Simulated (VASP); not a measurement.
Here is a VASP 6.6.1 calculation.

INCAR

```
ALGO = Normal ; EDIFF = 1E-6
EDIFFG = -0.01 ; ENCUT = 520
GGA = PE ; IBRION = 2
ISIF = 2 ; ISMEAR = 0
LASPH = T ; LCHARG = F
LREAL = F ; LWAVE = F
NELM = 60 ; NSW = 50
PREC = Accurate ; SIGMA = 0.02
```

File KPOINTS:

```
k-points
0
Gamma
  6 6 6
```

Contents of POSCAR:

```
Si3N4
1.0
    0.0000000000      3.7321506069      3.7321506069
    3.7321506069      0.0000000000      3.7321506069
    3.7321506069      3.7321506069      0.0000000000
Si N
6 8
Direct
    0.1250000000      0.1250000000      0.6250000000
    0.1250000000      0.6250000000      0.1250000000
    0.6250000000      0.1250000000      0.1250000000
    0.1250000000      0.1250000000      0.1250000000
    0.7500000000      0.7500000000      0.7500000000
    0.5000000000      0.5000000000      0.5000000000
    0.3680177750      0.3680177750      0.3680177750
    0.3540533249      0.8819822250      0.8819822250
    0.8819822250      0.8819822250      0.3540533249
    0.8819822250      0.3540533249      0.8819822250
    0.3680177750      0.3680177750      0.8959466751
    0.3680177750      0.8959466751      0.3680177750
    0.8819822250      0.8819822250      0.8819822250
    0.8959466751      0.3680177750      0.3680177750
```

Potentials or basis: VASP PAW PBE potentials, release 64 (Si, N).

Run with:

```bash
$ cat potpaw_PBE.64/Si/POTCAR potpaw_PBE.64/N/POTCAR > POTCAR
$ mpirun -np 1 vasp_std > vasp.out
```

Question: Estimate the band gap on the k mesh.

Answer: 3.85 eV.

Question: Estimate the energy gained by relaxing.

Answer: 0.1 meV/atom.

The path:
```
step  energy change (eV)  largest force (eV/Å)  pressure (GPa)
   1              0.0000                0.1242           48.61
   2              0.0032                0.2575           48.37
   3             -0.0010                0.0000           48.52
```

A k mesh can miss the band edges.

The PBE relaxation behind this (14 atoms in its input) took 2.1 min (wall time) on one MPI rank of Intel Xeon Platinum 8259CL (Skylake/Cascade Lake). The host was shared with other jobs.
